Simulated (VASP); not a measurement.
# Pd (Fm-3m) in VASP: single point with LDA

Aim: the single point of Pd with LDA.

Everything below comes from runs of VASP 6.6.1. Logs are shortened: lines on timing, memory, paths and dates and some standing lists are left out, and cuts for length are marked.

**1. The cell of the first run**

The structure is cubic, space group Fm-3m (No. 225). Conventional cell: a = 3.839 Å, b = 3.839 Å, c = 3.839 Å, α = 90.00°, β = 90.00°, γ = 90.00°. Pd (site symmetry m-3m) has 12 Pd at 2.71 Å within 3.6 Å.

**2. Single point, LDA**

POSCAR

```
Pd
1.0
    0.0000000000      1.9194748986      1.9194748986
    1.9194748986      0.0000000000      1.9194748986
    1.9194748986      1.9194748986      0.0000000000
Pd
1
Direct
    0.0000000000      0.0000000000      0.0000000000
```

INCAR.step1

```
SYSTEM = Pd
ALGO     = Normal         ! electronic algorithm
EDIFF    = 1E-6           ! SCF threshold, eV
ENCUT    = 400            ! plane-wave cutoff, eV
GGA_COMPAT= .FALSE.      
ISIF     = 2              ! what is computed and relaxed
ISMEAR   = 0              ! smearing method
LASPH    = .TRUE.         ! aspherical terms in the spheres
LCHARG   = .TRUE.         ! write CHGCAR
LMAXMIX  = 4              ! l up to which the mixer works
LORBIT   = 11             ! projections on sites
LREAL    = .FALSE.        ! projectors in reciprocal space
LWAVE    = .FALSE.        ! write WAVECAR
NBANDS   = 11             ! bands
NEDOS    = 2001           ! points of the DOS
NELM     = 120            ! most SCF steps
PREC     = Accurate       ! precision mode
SIGMA    = 0.1            ! smearing width, eV
```

KPOINTS.step1

```
k-points
0
G
  18 18 18
  0 0 0
```

INCAR.step2

```
SYSTEM = Pd
ALGO     = Normal         ! electronic algorithm
EDIFF    = 1E-6           ! SCF threshold, eV
ENCUT    = 400            ! plane-wave cutoff, eV
GGA_COMPAT= .FALSE.      
ICHARG   = 11             ! starting density
ISIF     = 2              ! what is computed and relaxed
ISMEAR   = -5             ! smearing method
LASPH    = .TRUE.         ! aspherical terms in the spheres
LCHARG   = .FALSE.        ! write CHGCAR
LMAXMIX  = 4              ! l up to which the mixer works
LORBIT   = 10             ! projections on sites
LREAL    = .FALSE.        ! projectors in reciprocal space
LWAVE    = .FALSE.        ! write WAVECAR
NEDOS    = 1001           ! points of the DOS
NELM     = 120            ! most SCF steps
PREC     = Accurate       ! precision mode
SIGMA    = 0.1            ! smearing width, eV
```

KPOINTS.step2

```
k-points
0
G
  27 27 27
  0 0 0
```

Potentials or basis: VASP PAW LDA potentials, release 64 (Pd).

Run with:

```bash
$ cat potpaw_LDA.64/Pd/POTCAR > POTCAR
$ cp INCAR.step1 INCAR
$ cp KPOINTS.step1 KPOINTS
$ mpirun -np 1 vasp_std > vasp.out
$ cp INCAR.step2 INCAR
$ cp KPOINTS.step2 KPOINTS
$ mpirun -np 1 vasp_std > vasp.out
```

OUTCAR:

```text
SYSTEM = Pd
   EDIFF = 1E-6
   ENCUT = 400
   ICHARG = 11
   ISIF = 2
   ISMEAR = -5
   LASPH = .TRUE.
   LORBIT = 10
   LREAL = .FALSE.
   NELM = 120
   PREC = Accurate

 ion  position               nearest neighbor table
   1  0.000  0.000  0.000-

  LATTYP: Found a face centered cubic cell.
 ALAT       =     3.8389497972

  Lattice vectors:

 A1 = (   0.0000000000,   1.9194748986,   1.9194748986)
 A2 = (   1.9194748986,   0.0000000000,   1.9194748986)
 A3 = (   1.9194748986,   1.9194748986,   0.0000000000)

Analysis of symmetry for initial positions (statically):
=====================================================================
 Subroutine PRICEL returns:
 Original cell was already a primitive cell.

 Routine SETGRP: Setting up the symmetry group for a
 face centered cubic supercell.

 Subroutine GETGRP returns: Found 48 space group operations
 (whereof 48 operations were pure point group operations)
 out of a pool of 48 trial point group operations.

The static configuration has the point symmetry O_h .

Analysis of symmetry for dynamics (positions and initial velocities):
=====================================================================
 Subroutine PRICEL returns:
 Original cell was already a primitive cell.

 Routine SETGRP: Setting up the symmetry group for a
 face centered cubic supercell.

 Subroutine GETGRP returns: Found 48 space group operations
 (whereof 48 operations were pure point group operations)
 out of a pool of 48 trial point group operations.

The dynamic configuration has the point symmetry O_h .

 Subroutine INISYM returns: Found 48 space group operations
 (whereof 48 operations are pure point group operations),
 and found     1 'primitive' translations

----------------------------------------------------------------------------------------

                                     Primitive cell

  volume of cell :      14.1442

  direct lattice vectors                    reciprocal lattice vectors
     0.000000000  1.919474899  1.919474899    -0.260487908  0.260487908  0.260487908
     1.919474899  0.000000000  1.919474899     0.260487908 -0.260487908  0.260487908
     1.919474899  1.919474899  0.000000000     0.260487908  0.260487908 -0.260487908

  length of vectors
     2.714547434  2.714547434  2.714547434     0.451178291  0.451178291  0.451178291

  position of ions in fractional coordinates (direct lattice)
     0.000000000  0.000000000  0.000000000

  ion indices of the primitive-cell ions
   primitive index   ion index
                 1           1

----------------------------------------------------------------------------------------

 KPOINTS: k-points

Automatic generation of k-mesh.
 Grid dimensions read from file:
 generate k-points for:   27   27   27

 Generating k-lattice:

  Cartesian coordinates                     Fractional coordinates (reciprocal lattice)
    -0.009647700  0.009647700  0.009647700     0.037037037  0.000000000  0.000000000
     0.009647700 -0.009647700  0.009647700     0.000000000  0.037037037  0.000000000
     0.009647700  0.009647700 -0.009647700     0.000000000  0.000000000  0.037037037

  Length of vectors
     0.016710307  0.016710307  0.016710307

  Shift w.r.t. Gamma in fractional coordinates (k-lattice)
     0.000000000  0.000000000  0.000000000

 TETIRR: Found   2653 inequivalent tetrahedra from   118098

 Subroutine IBZKPT returns following result:
 ===========================================

 Found    560 irreducible k-points:

 Following reciprocal coordinates:
            Coordinates               Weight
  0.000000  0.000000  0.000000      1.000000
  0.037037  0.000000  0.000000      8.000000
  0.074074  0.000000  0.000000      8.000000
  0.111111  0.000000  0.000000      8.000000
  0.148148  0.000000  0.000000      8.000000
  0.185185  0.000000  0.000000      8.000000
[... 16 lines left out ...]
  0.333333  0.037037  0.000000     24.000000
  0.370370  0.037037  0.000000     24.000000
 [... further k-points ...]
   k-points           NKPTS =    560   k-points in BZ     NKDIM =    560   number of bands    NBANDS=      9
   number of dos      NEDOS =   1001   number of ions     NIONS =      1
   total plane-waves  NPLWV =   5832
   dimension x,y,z NGX =    18 NGY =   18 NGZ =   18
   dimension x,y,z NGXF=    36 NGYF=   36 NGZF=   36
   ions per type =               1
   NGX,Y,Z   is equivalent  to a cutoff of  11.02, 11.02, 11.02 a.u.
   NGXF,Y,Z  is equivalent  to a cutoff of  22.05, 22.05, 22.05 a.u.
 SYSTEM =  Pd
   PREC   = accura    normal or accurate (medium, high low for compatibility)
   ISTART =      0    job   : 0-new  1-cont  2-samecut
   ICHARG =     11    charge: 1-file 2-atom 10-const
   ISPIN  =      1    spin polarized calculation?
   LNONCOLLINEAR =      F non collinear calculations
   LSORBIT =      F    spin-orbit coupling
   LASPH  =      T    aspherical Exc in radial PAW
   ENCUT  =  400.0 eV  29.40 Ry    5.42 a.u.   4.43  4.43  4.43*2*pi/ulx,y,z
   NELM   =    120;   NELMIN=  2; NELMDL=  0     # of ELM steps
   EDIFF  = 0.1E-05   stopping-criterion for ELM
   LREAL  =      F    real-space projection
   EDIFFG = 0.1E-04   stopping-criterion for IOM
   NSW    =      0    number of steps for IOM
   IBRION =     -1    ionic relax: 0-MD 1-quasi-New 2-CG
   NFREE  =      0    steps in history (QN), initial steepest desc. (CG)
   ISIF   =      2    stress and relaxation
   ISYM   =      2    0-nonsym 1-usesym 2-fastsym
   POTIM  = 0.5000    time-step for ionic-motion
   TEBEG  =    0.0;   TEEND  =   0.0 temperature during run
   PSTRESS=    0.0 pullay stress
   NELECT =      10.0000    total number of electrons
   NUPDOWN=      -1.0000    fix difference up-down
   EMIN   =  10.00;   EMAX   =-10.00  energy-range for DOS
   EFERMI =   0.00;   METHOD = LEGACY
   ISMEAR =    -5;   SIGMA  =   0.10  broadening in eV -4-tet -1-fermi 0-gaus
   EFERMI_NEDOS =   21; number of points for ismear=-14 and -15
   IALGO  =     38    algorithm
   IMIX   =      4    mixing-type and parameters
     AMIX     =   0.40;   BMIX     =  1.00
     AMIX_MAG =   1.60;   BMIX_MAG =  1.00
  volume/ion in A,a.u.               =      14.14        95.45
  Fermi-wavevector in a.u.,A,eV,Ry     =   1.458419  2.756013 28.939412  2.126987
  Thomas-Fermi vector in A             =   2.575106
   LORBIT       =     10    0 simple, 1 ext, 2 COOP (PROOUT), +10 PAW based schemes
   GGA     = CA    functional components
   LHFCALC =     F    Hartree Fock is set to
   AEXX    =    0.0000 exact exchange contribution
   IVDW    =     0    specifies the selected vdW correction
   LEPSILON=     F    determine dielectric tensor
   LRPA    =     F    only Hartree local field effects (RPA)
 non-spin polarized calculation
 Fermi weights with tetrahedron method with Bloechl corrections
  energy-cutoff  :      400.00
  volume of cell :       14.14
 maximum number of plane-waves:       271
 NGX is ok and might be reduce to    18

 number of electron      10.0000004 magnetization

 Free energy of the ion-electron system (eV)
  ---------------------------------------------------
  ext. energy  EPLUGINS =         0.00000000
  ---------------------------------------------------
  free energy    TOTEN  =        -6.49362837 eV

  energy without entropy =       -6.49362837  energy(sigma->0) =       -6.49362837

 E-fermi :  10.3204     XC(G=0): -13.7750

 val. band max:       10.3297732128   @ k =   0.4444   0.1481   0.0000
 cond. band min:      10.3241652351   @ k =  -0.4074   0.3704   0.0370
 fundamental gap:     -0.0056079777
 Fermi energy:        10.3204263653

 k-point     1 :       0.0000    0.0000    0.0000
  band No.  band energies     occupation
      1       2.7597      2.00000
      2       7.2594      2.00000
      3       7.2594      2.00000
      4       7.2594      2.00000
      5       9.0230      2.00000
      6       9.0230      2.00000
      7      27.4667      0.00000
      8      32.4289      0.00000
      9      32.4297      0.00000

 k-point     2 :       0.0370    0.0000    0.0000
  band No.  band energies     occupation
      1       2.8118      2.00000
      2       7.2395      2.00000
      3       7.2785      2.00000
      4       7.2785      2.00000
      5       9.0132      2.00000
      6       9.0132      2.00000
      7      27.5291      0.00000
      8      32.0746      0.00000
      9      32.4938      0.00000

 k-point     3 :       0.0741    0.0000    0.0000
  band No.  band energies     occupation
      1       2.9659      2.00000
      2       7.1838      2.00000
      3       7.3325      2.00000
      4       7.3325      2.00000
      5       8.9872      2.00000
      6       8.9872      2.00000
      7      27.7023      0.00000
      8      31.2138      0.00000
      9      32.6837      0.00000

 k-point     4 :       0.1111    0.0000    0.0000
  band No.  band energies     occupation
      1       3.2137      2.00000
      2       7.1058      2.00000
      3       7.4118      2.00000
      4       7.4118      2.00000
      5       8.9566      2.00000
      6       8.9566      2.00000
      7      27.9331      0.00000
      8      30.1508      0.00000
      9      32.9870      0.00000
[... 205 lines left out ...]
 k-point    22 :       0.2963    0.0370    0.0000
  band No.  band energies     occupation
      1       4.7110      2.00000
      2       7.4349      2.00000
      3       7.5630      2.00000
      4       7.5693      2.00000
      5       9.2890      2.00000
      6       9.5088      2.00000
      7      23.9313      0.00000
      8      28.3881      0.00000
      9      33.1988      0.00000

 k-point    23 :       0.3333    0.0370    0.0000
  band No.  band energies     occupation
      1       4.7849      2.00000
      2       7.4292      2.00000
      3       7.4999      2.00000
      4       8.0288      2.00000
      5       9.5880      2.00000
      6       9.7258      2.00000
      7      22.5583      0.00000
      8      28.0126      0.00000
      9      32.8122      0.00000

 k-point    24 :       0.3704    0.0370    0.0000
  band No.  band energies     occupation
      1       4.7807      2.00000
      2       7.3480      2.00000
      3       7.4234      2.00000
      4       8.6636      2.00000
      5       9.9385      2.00000
      6       9.9462      2.12012
      7      21.2131      0.00000
      8      27.6359      0.00000
      9      32.3470      0.00000

 [... further k-points ...]
[... 5 lines left out ...]
  --------------------------------------------------------------------------------------
  -------------------------------------------------------------------------------------
  Total        0.0008028      0.0008028      0.0008028     -0.0000000      0.0000000      0.0000000
  in kB        0.0909336      0.0909336      0.0909336     -0.0000000      0.0000000      0.0000000
  external PRESSURE =       0.0909336 kB  Pullay stress =       0.0000000 kB

 VOLUME and BASIS-vectors are now :
 -----------------------------------------------------------------------------
  energy-cutoff  :      400.00
  volume of cell :       14.14
      direct lattice vectors                 reciprocal lattice vectors
     0.000000000  1.919474899  1.919474899    -0.260487908  0.260487908  0.260487908
     1.919474899  0.000000000  1.919474899     0.260487908 -0.260487908  0.260487908
     1.919474899  1.919474899  0.000000000     0.260487908  0.260487908 -0.260487908

 POSITION                                       TOTAL-FORCE (eV/Angst)
 -----------------------------------------------------------------------------------
      0.00000      0.00000      0.00000        -0.000000      0.000000     -0.000000
 -----------------------------------------------------------------------------------
    total drift:                                0.000000      0.000000      0.000000

  FREE ENERGIE OF THE ION-ELECTRON SYSTEM (eV)
  ---------------------------------------------------
  free  energy   TOTEN  =        -6.4936283718 eV

  energy  without entropy=       -6.4936283718  energy(sigma->0) =       -6.49362837

 total charge

# of ion       s       p       d       tot
------------------------------------------
    1        0.513   0.529   8.490   9.532
```

It used 39 s of CPU time on 1 thread of Intel(R) Xeon(R) Processor (Emerald Rapids) (shared host).

What came out:

```
Valence electrons inside the program's atomic spheres : Pd 9.53
```

Levels at points of the mesh, in eV from the Fermi level:
| k point | band 3 | band 4 | band 5 | band 6 | band 7 | band 8 |
| --- | --- | --- | --- | --- | --- | --- |
| (0.00, 0.00, 0.00) | -3.06 | -3.06 | -1.30 | -1.30 | 17.15 | 22.11 |
